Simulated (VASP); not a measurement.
# AlB3P4 (P-43m) in VASP: further runs

The runs below take AlB3P4 through single point, relaxation of cell and atoms, with PBE.

Program: VASP 6.6.1. These are calculated values, not measurements. Logs are shortened: lines on timing, memory, paths and dates and some standing lists are left out, and cuts for length are marked.

## (1) The cell of the first run

The structure is cubic, space group P-43m (No. 215). Conventional cell: a = 4.824 Å, b = 4.824 Å, c = 4.824 Å, α = 90.00°, β = 90.00°, γ = 90.00°. Al (site symmetry -43m) has 4 P at 2.24 Å within 3.0 Å. B (site symmetry -42m) has 4 P at 2.04 Å within 2.7 Å. Within 2.7 Å of P (site symmetry 3m) lie 3 B at 2.04 Å and 1 Al at 2.24 Å.

## (2) Single point, PBE

INCAR

```
  ALGO = Normal
  EDIFF = 1E-6
  ENCUT = 500
  GGA = PE
  GGA_COMPAT = False
  ISIF = 2
  ISMEAR = 0
  LASPH = True
  LCHARG = False
  LREAL = False
  LWAVE = False
  NBANDS = 26
  NELM = 120
  PREC = Accurate
  SIGMA = 0.2
```

KPOINTS

```
k-points
0
Gamma
  4 4 4
```

POSCAR

```
AlB3P4
1.0
    4.8240130991      0.0000000000      0.0000000000
    0.0000000000      4.8240130991      0.0000000000
    0.0000000000      0.0000000000      4.8240130991
Al B P
1 3 4
Direct
    0.0000000000      0.0000000000      0.0000000000
    0.5000000000      0.5000000000      0.0000000000
    0.5000000000      0.0000000000      0.5000000000
    0.0000000000      0.5000000000      0.5000000000
    0.7316050605      0.2683949395      0.7316050605
    0.7316050605      0.7316050605      0.2683949395
    0.2683949395      0.7316050605      0.7316050605
    0.2683949395      0.2683949395      0.2683949395
```

Potentials or basis: VASP PAW PBE potentials, release 64 (Al, B, P).

On the command line:

```bash
> cat potpaw_PBE.64/Al/POTCAR potpaw_PBE.64/B/POTCAR potpaw_PBE.64/P/POTCAR > POTCAR
> mpirun -np 1 vasp_std > vasp.out
```

OUTCAR:

```text
EDIFF = 1E-6
   ENCUT = 500
   GGA = PE
   ISIF = 2
   ISMEAR = 0
   LASPH = True
   LREAL = False
   NELM = 120
   PREC = Accurate

 ion  position               nearest neighbor table
   1  0.000  0.000  0.000-   5 2.24   6 2.24   7 2.24   8 2.24
   2  0.500  0.500  0.000-   5 2.04   6 2.04   7 2.04   8 2.04
   3  0.500  0.000  0.500-   5 2.04   6 2.04   7 2.04   8 2.04
   4  0.000  0.500  0.500-   5 2.04   6 2.04   7 2.04   8 2.04
   5  0.732  0.268  0.732-   2 2.04   3 2.04   4 2.04   1 2.24
   6  0.732  0.732  0.268-   2 2.04   3 2.04   4 2.04   1 2.24
   7  0.268  0.732  0.732-   2 2.04   3 2.04   4 2.04   1 2.24
   8  0.268  0.268  0.268-   2 2.04   3 2.04   4 2.04   1 2.24

  LATTYP: Found a simple cubic cell.
 ALAT       =     4.8240130991

  Lattice vectors:

 A1 = (   4.8240130991,   0.0000000000,   0.0000000000)
 A2 = (   0.0000000000,   4.8240130991,   0.0000000000)
 A3 = (   0.0000000000,   0.0000000000,   4.8240130991)

Analysis of symmetry for initial positions (statically):
=====================================================================
 Subroutine PRICEL returns:
 Original cell was already a primitive cell.

 Routine SETGRP: Setting up the symmetry group for a
 simple cubic supercell.

 Subroutine GETGRP returns: Found 24 space group operations
 (whereof 24 operations were pure point group operations)
 out of a pool of 48 trial point group operations.

The static configuration has the point symmetry T_d .

Analysis of symmetry for dynamics (positions and initial velocities):
=====================================================================
 Subroutine PRICEL returns:
 Original cell was already a primitive cell.

 Routine SETGRP: Setting up the symmetry group for a
 simple cubic supercell.

 Subroutine GETGRP returns: Found 24 space group operations
 (whereof 24 operations were pure point group operations)
 out of a pool of 48 trial point group operations.

The dynamic configuration has the point symmetry T_d .

 Subroutine INISYM returns: Found 24 space group operations
 (whereof 24 operations are pure point group operations),
 and found     1 'primitive' translations

----------------------------------------------------------------------------------------

                                     Primitive cell

  volume of cell :     112.2601

  direct lattice vectors                    reciprocal lattice vectors
     4.824013099  0.000000000  0.000000000     0.207296286  0.000000000  0.000000000
     0.000000000  4.824013099  0.000000000     0.000000000  0.207296286  0.000000000
     0.000000000  0.000000000  4.824013099     0.000000000  0.000000000  0.207296286

  length of vectors
     4.824013099  4.824013099  4.824013099     0.207296286  0.207296286  0.207296286

  position of ions in fractional coordinates (direct lattice)
     0.000000000  0.000000000  0.000000000
     0.500000000  0.500000000  0.000000000
     0.500000000  0.000000000  0.500000000
     0.000000000  0.500000000  0.500000000
     0.731605061  0.268394939  0.731605061
     0.731605061  0.731605061  0.268394939
     0.268394939  0.731605061  0.731605061
     0.268394939  0.268394939  0.268394939

  ion indices of the primitive-cell ions
   primitive index   ion index
                 1           1
                 2           2
                 3           3
                 4           4
                 5           5
                 6           6
                 7           7
                 8           8

----------------------------------------------------------------------------------------

 KPOINTS: k-points

Automatic generation of k-mesh.
 Grid dimensions read from file:
 generate k-points for:    4    4    4

 Generating k-lattice:

  Cartesian coordinates                     Fractional coordinates (reciprocal lattice)
     0.051824072  0.000000000  0.000000000     0.250000000  0.000000000  0.000000000
     0.000000000  0.051824072  0.000000000     0.000000000  0.250000000  0.000000000
     0.000000000  0.000000000  0.051824072     0.000000000  0.000000000  0.250000000

  Length of vectors
     0.051824072  0.051824072  0.051824072

  Shift w.r.t. Gamma in fractional coordinates (k-lattice)
     0.000000000  0.000000000  0.000000000

 Subroutine IBZKPT returns following result:
 ===========================================

 Found     10 irreducible k-points:

 Following reciprocal coordinates:
            Coordinates               Weight
  0.000000  0.000000  0.000000      1.000000
  0.250000  0.000000  0.000000      6.000000
  0.500000  0.000000  0.000000      3.000000
  0.250000  0.250000  0.000000     12.000000
  0.500000  0.250000  0.000000     12.000000
  0.500000  0.500000  0.000000      3.000000
  0.250000  0.250000  0.250000      8.000000
  0.500000  0.250000  0.250000     12.000000
  0.500000  0.500000  0.250000      6.000000
  0.500000  0.500000  0.500000      1.000000
   k-points           NKPTS =     10   k-points in BZ     NKDIM =     10   number of bands    NBANDS=     26
   number of dos      NEDOS =    301   number of ions     NIONS =      8
   total plane-waves  NPLWV =  46656
   dimension x,y,z NGX =    36 NGY =   36 NGZ =   36
   dimension x,y,z NGXF=    72 NGYF=   72 NGZF=   72
   ions per type =               1   3   4
   NGX,Y,Z   is equivalent  to a cutoff of  12.41, 12.41, 12.41 a.u.
   NGXF,Y,Z  is equivalent  to a cutoff of  24.81, 24.81, 24.81 a.u.
 SYSTEM =  unknown system
   PREC   = accura    normal or accurate (medium, high low for compatibility)
   ISTART =      0    job   : 0-new  1-cont  2-samecut
   ICHARG =      2    charge: 1-file 2-atom 10-const
   ISPIN  =      1    spin polarized calculation?
   LNONCOLLINEAR =      F non collinear calculations
   LSORBIT =      F    spin-orbit coupling
   LASPH  =      T    aspherical Exc in radial PAW
   ENCUT  =  500.0 eV  36.75 Ry    6.06 a.u.   8.80  8.80  8.80*2*pi/ulx,y,z
   NELM   =    120;   NELMIN=  2; NELMDL= -5     # of ELM steps
   EDIFF  = 0.1E-05   stopping-criterion for ELM
   LREAL  =      F    real-space projection
   EDIFFG = 0.1E-04   stopping-criterion for IOM
   NSW    =      0    number of steps for IOM
   IBRION =     -1    ionic relax: 0-MD 1-quasi-New 2-CG
   NFREE  =      0    steps in history (QN), initial steepest desc. (CG)
   ISIF   =      2    stress and relaxation
   ISYM   =      2    0-nonsym 1-usesym 2-fastsym
   POTIM  = 0.5000    time-step for ionic-motion
   TEBEG  =    0.0;   TEEND  =   0.0 temperature during run
   PSTRESS=    0.0 pullay stress
   NELECT =      32.0000    total number of electrons
   NUPDOWN=      -1.0000    fix difference up-down
   EMIN   =  10.00;   EMAX   =-10.00  energy-range for DOS
   EFERMI =   0.00;   METHOD = LEGACY
   ISMEAR =     0;   SIGMA  =   0.20  broadening in eV -4-tet -1-fermi 0-gaus
   EFERMI_NEDOS =   21; number of points for ismear=-14 and -15
   IALGO  =     38    algorithm
   IMIX   =      4    mixing-type and parameters
     AMIX     =   0.40;   BMIX     =  1.00
     AMIX_MAG =   1.60;   BMIX_MAG =  1.00
  volume/ion in A,a.u.               =      14.03        94.70
  Fermi-wavevector in a.u.,A,eV,Ry     =   1.077415  2.036019 15.793956  1.160823
  Thomas-Fermi vector in A             =   2.213326
   LORBIT       =      0    0 simple, 1 ext, 2 COOP (PROOUT), +10 PAW based schemes
   GGA     = PE    functional components
   LHFCALC =     F    Hartree Fock is set to
   AEXX    =    0.0000 exact exchange contribution
   IVDW    =     0    specifies the selected vdW correction
   LEPSILON=     F    determine dielectric tensor
   LRPA    =     F    only Hartree local field effects (RPA)
 non-spin polarized calculation
 Gauss-broadening in eV      SIGMA  =   0.20
  energy-cutoff  :      500.00
  volume of cell :      112.26
 maximum number of plane-waves:      2897
 NGX is ok and might be reduce to    36

 number of electron      32.0000003 magnetization

 Free energy of the ion-electron system (eV)
  ---------------------------------------------------
  ext. energy  EPLUGINS =         0.00000000
  ---------------------------------------------------
  free energy    TOTEN  =       -47.09248046 eV

  energy without entropy =      -47.09245326  energy(sigma->0) =      -47.09246686

 E-fermi :   7.1044     XC(G=0): -10.2921

 val. band max:        6.6154278076   @ k =   0.0000   0.0000   0.0000
 cond. band min:       7.5750020868   @ k =   0.0000   0.0000   0.0000
 fundamental gap:      0.9595742792
 Fermi energy:         7.1044293991

 k-point     1 :       0.0000    0.0000    0.0000
  band No.  band energies     occupation
      1      -7.8317      2.00000
      2      -3.7903      2.00000
      3      -3.7903      2.00000
      4      -3.7903      2.00000
      5      -1.7934      2.00000
      6      -1.7934      2.00000
[... 18 lines left out ...]
     25       9.9634      0.00000
     26      12.2183      0.00000

 k-point     2 :       0.2500    0.0000    0.0000
  band No.  band energies     occupation
      1      -7.5214      2.00000
      2      -5.0037      2.00000
      3      -3.7109      2.00000
      4      -3.7109      2.00000
      5      -1.6558      2.00000
      6      -0.8385      2.00000
[... 18 lines left out ...]
     25      11.2098      0.00000
     26      12.9842      0.00000

 k-point     3 :       0.5000    0.0000    0.0000
  band No.  band energies     occupation
      1      -6.8567      2.00000
      2      -6.1872      2.00000
      3      -3.6253      2.00000
      4      -3.6253      2.00000
      5      -1.4920      2.00000
      6      -0.1938      2.00000
[... 166 lines left out ...]
 k-point     9 :       0.5000    0.5000    0.2500
  band No.  band energies     occupation
      1      -5.6674      2.00000
      2      -5.3273      2.00000
      3      -5.3273      2.00000
      4      -4.6990      2.00000
      5      -1.2008      2.00000
      6      -0.9178      2.00000
[... 18 lines left out ...]
     25      11.5758      0.00000
     26      11.7892      0.00000

 k-point    10 :       0.5000    0.5000    0.5000
  band No.  band energies     occupation
      1      -5.1638      2.00000
      2      -5.1638      2.00000
      3      -5.1638      2.00000
      4      -5.0058      2.00000
      5      -1.5977      2.00000
      6      -1.5977      2.00000
[... 18 lines left out ...]
     25      11.0347      0.00000
     26      11.1341      0.00000

------------------------ aborting loop because EDIFF is reached ----------------------------------------

  FORCE on cell =-STRESS in cart. coord.  units (eV):
  Direction    XX          YY          ZZ          XY          YZ          ZX
  --------------------------------------------------------------------------------------
  -------------------------------------------------------------------------------------
  Total       -0.5790612     -0.5790612     -0.5790612      0.0000000      0.0000000     -0.0000000
  in kB       -8.2643676     -8.2643676     -8.2643676      0.0000000      0.0000000     -0.0000000
  external PRESSURE =      -8.2643676 kB  Pullay stress =       0.0000000 kB

 VOLUME and BASIS-vectors are now :
 -----------------------------------------------------------------------------
  energy-cutoff  :      500.00
  volume of cell :      112.26
      direct lattice vectors                 reciprocal lattice vectors
     4.824013099  0.000000000  0.000000000     0.207296286  0.000000000  0.000000000
     0.000000000  4.824013099  0.000000000     0.000000000  0.207296286  0.000000000
     0.000000000  0.000000000  4.824013099     0.000000000  0.000000000  0.207296286

 POSITION                                       TOTAL-FORCE (eV/Angst)
 -----------------------------------------------------------------------------------
      0.00000      0.00000      0.00000        -0.000000     -0.000000      0.000000
      2.41201      2.41201      0.00000        -0.000000      0.000000      0.000000
      2.41201      0.00000      2.41201        -0.000000     -0.000000      0.000000
      0.00000      2.41201      2.41201        -0.000000      0.000000      0.000000
      3.52927      1.29474      3.52927         0.007603     -0.007603      0.007603
      3.52927      3.52927      1.29474         0.007603      0.007603     -0.007603
      1.29474      3.52927      3.52927        -0.007603      0.007603      0.007603
      1.29474      1.29474      1.29474        -0.007603     -0.007603     -0.007603
 -----------------------------------------------------------------------------------
    total drift:                               -0.000000     -0.000000     -0.000000

  FREE ENERGIE OF THE ION-ELECTRON SYSTEM (eV)
  ---------------------------------------------------
  free  energy   TOTEN  =       -47.0924804552 eV

  energy  without entropy=      -47.0924532577  energy(sigma->0) =      -47.09246686
```

Run time: 78 s. Hardware: 1 thread of AMD EPYC, shared host; peak memory 0.18 GiB.

What came out:

```
Free energy            : -47.0925 eV
Pressure               : -0.8 GPa
Largest force          : 0.013 eV/Å
Band gap on the k mesh : 0.96 eV
```

Forces in eV/Å, atoms in the order of the input:
```
Al   0.000  0.000  0.000
B    0.000  0.000  0.000
B    0.000  0.000  0.000
B    0.000  0.000  0.000
P    0.008 -0.008  0.008
P    0.008  0.008 -0.008
P   -0.008  0.008  0.008
P   -0.008 -0.008 -0.008
```

A k mesh can miss the band edges.

## (3) Single point, PBE

This run uses another cell than the first one, of 13.98 Å³/atom.

INCAR

```
SYSTEM = AlB3P4
  ALGO = Normal
  EDIFF = 1E-6
  ENCUT = 500
  GGA = PE
  GGA_COMPAT = .False.
  ISIF = 2
  ISMEAR = 0
  LASPH = .True.
  LCHARG = .False.
  LREAL = .False.
  LWAVE = .False.
  NBANDS = 26
  NELM = 120
  PREC = Accurate
  SIGMA = 0.2
```

KPOINTS

```
k-points
0
Gamma
  4 4 4
  0 0 0
```

POSCAR

```
AlB3P4
1.0
    4.8176712053      0.0000000000      0.0000000000
    0.0000000000      4.8176712053      0.0000000000
    0.0000000000      0.0000000000      4.8176712053
Al B P
1 3 4
Direct
    0.0000000000      0.0000000000      0.0000000000
    0.0000000000      0.5000000000      0.5000000000
    0.5000000000      0.5000000000      0.0000000000
    0.5000000000      0.0000000000      0.5000000000
    0.2687133186      0.7312866814      0.7312866814
    0.7312866814      0.7312866814      0.2687133186
    0.7312866814      0.2687133186      0.7312866814
    0.2687133186      0.2687133186      0.2687133186
```

Potentials or basis: VASP PAW PBE potentials, release 64 (Al, B, P).

On the command line:

```bash
> cat potpaw_PBE.64/Al/POTCAR potpaw_PBE.64/B/POTCAR potpaw_PBE.64/P/POTCAR > POTCAR
> mpirun -np 1 vasp_std > vasp.out
```

OUTCAR:

```text
SYSTEM = AlB3P4
   EDIFF = 1E-6
   ENCUT = 500
   GGA = PE
   ISIF = 2
   ISMEAR = 0
   LASPH = .True.
   LREAL = .False.
   NELM = 120
   PREC = Accurate

 ion  position               nearest neighbor table
   1  0.000  0.000  0.000-   5 2.24   6 2.24   7 2.24   8 2.24
   2  0.000  0.500  0.500-   5 2.04   6 2.04   7 2.04   8 2.04
   3  0.500  0.500  0.000-   5 2.04   6 2.04   7 2.04   8 2.04
   4  0.500  0.000  0.500-   5 2.04   6 2.04   7 2.04   8 2.04
   5  0.269  0.731  0.731-   3 2.04   2 2.04   4 2.04   1 2.24
   6  0.731  0.731  0.269-   3 2.04   2 2.04   4 2.04   1 2.24
[... 487 lines left out ...]
  Total       -0.2514583     -0.2514583     -0.2514583     -0.0000000      0.0000000     -0.0000000
  in kB       -3.6030073     -3.6030073     -3.6030073     -0.0000000      0.0000000     -0.0000000
  external PRESSURE =      -3.6030073 kB  Pullay stress =       0.0000000 kB

 VOLUME and BASIS-vectors are now :
 -----------------------------------------------------------------------------
  energy-cutoff  :      500.00
  volume of cell :      111.82
      direct lattice vectors                 reciprocal lattice vectors
     4.817671205  0.000000000  0.000000000     0.207569167  0.000000000  0.000000000
     0.000000000  4.817671205  0.000000000     0.000000000  0.207569167  0.000000000
     0.000000000  0.000000000  4.817671205     0.000000000  0.000000000  0.207569167

 POSITION                                       TOTAL-FORCE (eV/Angst)
 -----------------------------------------------------------------------------------
      0.00000      0.00000      0.00000         0.000000     -0.000000     -0.000000
      0.00000      2.40884      2.40884         0.000000     -0.000000     -0.000000
      2.40884      2.40884      0.00000         0.000000     -0.000000      0.000000
      2.40884      0.00000      2.40884         0.000000     -0.000000     -0.000000
      1.29457      3.52310      3.52310        -0.046534      0.046534      0.046534
      3.52310      3.52310      1.29457         0.046534      0.046534     -0.046534
      3.52310      1.29457      3.52310         0.046534     -0.046534      0.046534
      1.29457      1.29457      1.29457        -0.046534     -0.046534     -0.046534
 -----------------------------------------------------------------------------------
    total drift:                               -0.000000     -0.000000     -0.000000

  FREE ENERGIE OF THE ION-ELECTRON SYSTEM (eV)
  ---------------------------------------------------
  free  energy   TOTEN  =       -47.0935168008 eV

  energy  without entropy=      -47.0934806902  energy(sigma->0) =      -47.09349875
```

OSZICAR:

```text
N       E                     dE             d eps       ncg     rms          rms(c)
DAV:   1     0.812310811823E+02    0.81231E+02   -0.12832E+04   520   0.102E+03
DAV:   2    -0.419758321441E+02   -0.12321E+03   -0.11328E+03   686   0.176E+02
DAV:   3    -0.484858041457E+02   -0.65100E+01   -0.64251E+01   674   0.384E+01
DAV:   4    -0.485799512887E+02   -0.94147E-01   -0.93871E-01   660   0.526E+00
DAV:   5    -0.485818224936E+02   -0.18712E-02   -0.18706E-02   686   0.713E-01    0.117E+01
DAV:   6    -0.473731507725E+02    0.12087E+01   -0.13417E+00   616   0.513E+00    0.694E+00
DAV:   7    -0.470967824328E+02    0.27637E+00   -0.60061E-01   660   0.335E+00    0.188E+00
DAV:   8    -0.470916260258E+02    0.51564E-02   -0.61345E-02   640   0.123E+00    0.470E-01
DAV:   9    -0.470930993694E+02   -0.14733E-02   -0.35108E-03   640   0.302E-01    0.185E-01
DAV:  10    -0.470934658707E+02   -0.36650E-03   -0.61573E-04   636   0.118E-01    0.458E-02
DAV:  11    -0.470934928126E+02   -0.26942E-04   -0.30833E-05   660   0.289E-02    0.230E-02
DAV:  12    -0.470935148382E+02   -0.22026E-04   -0.26344E-05   616   0.262E-02    0.624E-03
DAV:  13    -0.470935165619E+02   -0.17237E-05   -0.28554E-06   612   0.879E-03    0.259E-03
DAV:  14    -0.470935168008E+02   -0.23891E-06   -0.13335E-07   378   0.208E-03
   1 F= -.47093517E+02 E0= -.47093499E+02  d E =-.361106E-04
```

Wall time 58 s (1 thread of AMD EPYC, shared host); peak memory 0.18 GiB.

What came out:

```yaml
Free_energy: -47.0935 eV
Pressure: -0.4 GPa
Largest_force: 0.081 eV/Å
Band_gap_on_the_k_mesh: 0.93 eV
```

Forces on the atoms (eV/Å):
```
Al   0.000  0.000  0.000
B    0.000  0.000  0.000
B    0.000  0.000  0.000
B    0.000  0.000  0.000
P   -0.047  0.047  0.047
P    0.047  0.047 -0.047
P    0.047 -0.047  0.047
P   -0.047 -0.047 -0.047
```

(Part 1 of 2 ends here.)
